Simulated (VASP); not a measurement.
Crystal: GaN.

```
Ga N
1.0
     3.18000    0.00000    0.00000
    -1.59000    2.75396    0.00000
     0.00000    0.00000    5.16600
Ga N
2 2
Direct
  0.33333 0.66667 0.00000
  0.66667 0.33333 0.50000
  0.33333 0.66667 0.37500
  0.66667 0.33333 0.87500
```

- Program: VASP 6.6.1
- Task: relaxation of cell and atoms
- Functional: LDA
- Potentials or basis: VASP PAW LDA potentials, release 64 (Ga_d, N)
- Cutoff: 600 eV
- k mesh: 8 × 8 × 4
- Occupations: gaussian, width 0.01 eV
- Spin: no spin polarisation

At the start: pressure -3.6 GPa; volume 11.31 Å³/atom.

Task: Where does the relaxation end?

Result: Over 11 steps the energy falls by 2.7 meV/atom and the volume is 11.11 Å³/atom (-1.8 %); space group P6_3mc (No. 186, to 0.1 Å) before and after.

The path:
```csv
step,energy change (eV),largest force (eV/Å),pressure (GPa),volume (Å³)
1,0.0000,0.1276,-3.55,45.24
2,0.0000,0.1147,3.82,43.62
3,-0.0109,0.0115,-0.01,44.42
4,-0.0109,0.0089,0.08,44.40
5,-0.0109,0.0002,-0.15,44.44
6,-0.0109,0.0029,0.00,44.43
7,-0.0109,0.0022,-0.03,44.43
8,-0.0109,0.0026,-0.03,44.43
9,-0.0109,0.0028,-0.03,44.43
10,-0.0109,0.0004,0.02,44.42
11,-0.0109,0.0009,0.00,44.42
```

Final structure:
```
Ga N
1.0
     3.15693    0.00000    0.00000
    -1.57846    2.73398    0.00000
     0.00000    0.00000    5.14681
Ga N
2 2
Direct
  0.33333 0.66667 0.99930
  0.66667 0.33333 0.49929
  0.33333 0.66667 0.37571
  0.66667 0.33333 0.87571
```

Run time: the LDA cell relaxation behind this (4 atoms in its input) took 3.1 min on one MPI rank of Intel Xeon (Emerald Rapids). The command was `mpirun -np 1 vasp_std > vasp.out`. The host was shared with other jobs, which can slow a run.
